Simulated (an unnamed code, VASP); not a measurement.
**H3OF in VASP and in the unnamed code**

File POSCAR:

```
H3OF
1.0
    6.2100000000      0.0000000000      0.0000000000
    0.0000000000      4.1720000000      0.0000000000
    0.0000000000      0.0000000000      6.1950000000
H O F
12 4 4
Direct
    0.3882902019      0.4540157365      0.2646532545
    0.1117097981      0.5459842635      0.7646532545
    0.8882902019      0.0459842635      0.2353467455
    0.6117097981      0.9540157365      0.7353467455
    0.6117097981      0.5459842635      0.7353467455
    0.8882902019      0.4540157365      0.2353467455
    0.1117097981      0.9540157365      0.7646532545
    0.3882902019      0.0459842635      0.2646532545
    0.3027076713      0.2500000000      0.0476270309
    0.1972923287      0.7500000000      0.5476270309
    0.8027076713      0.2500000000      0.4523729691
    0.6972923287      0.7500000000      0.9523729691
    0.4137819331      0.2500000000      0.1727509995
    0.0862180669      0.7500000000      0.6727509995
    0.9137819331      0.2500000000      0.3272490005
    0.5862180669      0.7500000000      0.8272490005
    0.3518265943      0.7500000000      0.3771380137
    0.1481734057      0.2500000000      0.8771380137
    0.8518265943      0.7500000000      0.1228619863
    0.6481734057      0.2500000000      0.6228619863
```

The input INCAR.step1:

```
PREC = Accurate
ENCUT = 520
ISMEAR = -1
SIGMA = 0.02
LREAL = Auto
LASPH = True
NELM = 80
NBANDS = 48
GGA = PE
ALGO = Normal
EDIFF = 1E-4
LWAVE = True
LCHARG = False
```

Contents of INCAR.step2:

```
PREC = Accurate
ENCUT = 520
EDIFF = 1E-8
ISMEAR = -1
SIGMA = 0.02
LREAL = Auto
LASPH = True
NELM = 80
ALGO = Normal
ISIF = 2
LWAVE = False
LCHARG = False
METAGGA = R2SCAN
LMIXTAU = True
LEFG = True
NBANDS = 48
ISTART = 1
```

The input KPOINTS:

```
Automatic mesh
0
Gamma
  4 5 4
```

Input for the unnamed code:

```yaml
crystal:
  lattice:
    - [6.21, 0.0, 0.0]
    - [0.0, 4.172, 0.0]
    - [0.0, 0.0, 6.195]
  atoms:
    - { symbol: H, position: [0.3882902019, 0.4540157365, 0.2646532545] }
    - { symbol: H, position: [0.1117097981, 0.5459842635, 0.7646532545] }
    - { symbol: H, position: [0.8882902019, 0.0459842635, 0.2353467455] }
    - { symbol: H, position: [0.6117097981, 0.9540157365, 0.7353467455] }
    - { symbol: H, position: [0.6117097981, 0.5459842635, 0.7353467455] }
    - { symbol: H, position: [0.8882902019, 0.4540157365, 0.2353467455] }
    - { symbol: H, position: [0.1117097981, 0.9540157365, 0.7646532545] }
    - { symbol: H, position: [0.3882902019, 0.0459842635, 0.2646532545] }
    - { symbol: H, position: [0.3027076713, 0.25, 0.0476270309] }
    - { symbol: H, position: [0.1972923287, 0.75, 0.5476270309] }
    - { symbol: H, position: [0.8027076713, 0.25, 0.4523729691] }
    - { symbol: H, position: [0.6972923287, 0.75, 0.9523729691] }
    - { symbol: O, position: [0.4137819331, 0.25, 0.1727509995] }
    - { symbol: O, position: [0.0862180669, 0.75, 0.6727509995] }
    - { symbol: O, position: [0.9137819331, 0.25, 0.3272490005] }
    - { symbol: O, position: [0.5862180669, 0.75, 0.8272490005] }
    - { symbol: F, position: [0.3518265943, 0.75, 0.3771380137] }
    - { symbol: F, position: [0.1481734057, 0.25, 0.8771380137] }
    - { symbol: F, position: [0.8518265943, 0.75, 0.1228619863] }
    - { symbol: F, position: [0.6481734057, 0.25, 0.6228619863] }
kpoints:
  mp_grid: { grid: [4, 5, 4] }
scf:
  occupations: { method: fermi_dirac, width: 0.02 }
hamiltonian:
  xc: r2scan
  pseudopotentials: { kind: paw }
output:
  forces: true
  stress: true
  populations: true
  efg:
    quadrupole_moments_barn: { H: 0.00285783, O: -0.02558 }
    contact_densities: true
```

Alike in both runs: task electric field gradients; functional r2SCAN; k mesh 4 × 5 × 4; occupations fermi-dirac, width 0.02 eV; no spin polarisation.

|  | VASP | unnamed code |
| --- | --- | --- |
| version | VASP 6.6.1 | unnamed code |
| potentials or method | VASP PAW PBE potentials, release 64 (H, O, F) | plane-wave PAW, scalar-relativistic |
| plane-wave cutoff (eV) | 520 | 500 |
| valence electrons in the cell | 64 | 64 |

|  | VASP | unnamed code | unnamed code less VASP |
| --- | --- | --- | --- |
| gap on the k mesh at the Fermi level (eV) | 7.51 | 7.53 | +0.023 |
| pressure (GPa) | -2.3 | -2.0 | +0.28 |
| traceless stress, the component that is largest in VASP (GPa) | 0.63 | 0.86 | +0.226 |
| rms of the force components (eV/Å) | 0.164 | 0.176 | +0.0122 |
| size of Vzz on the site where it differs most (V/Å²) | 114.9 | 117.8 | +2.90 |

VASP's potentials were made for PBE, not for r2SCAN. Atom by atom the forces differ by 0.032 eV/Å (rms over components).

Cost of the runs:

- unnamed code: 38 s of wall time on 1 thread of an Arm Neoverse V2, started by `dft run input.yaml --threads 1 --pin off --max-ram 2560MiB --backend cpu --events-out ev --progress --plain --runs-dir out`.

Each run was timed once on a host shared with other jobs, which can slow it. A run may also have computed things that aren't shown. The unnamed code was a development build. These times show the scale of the cost.
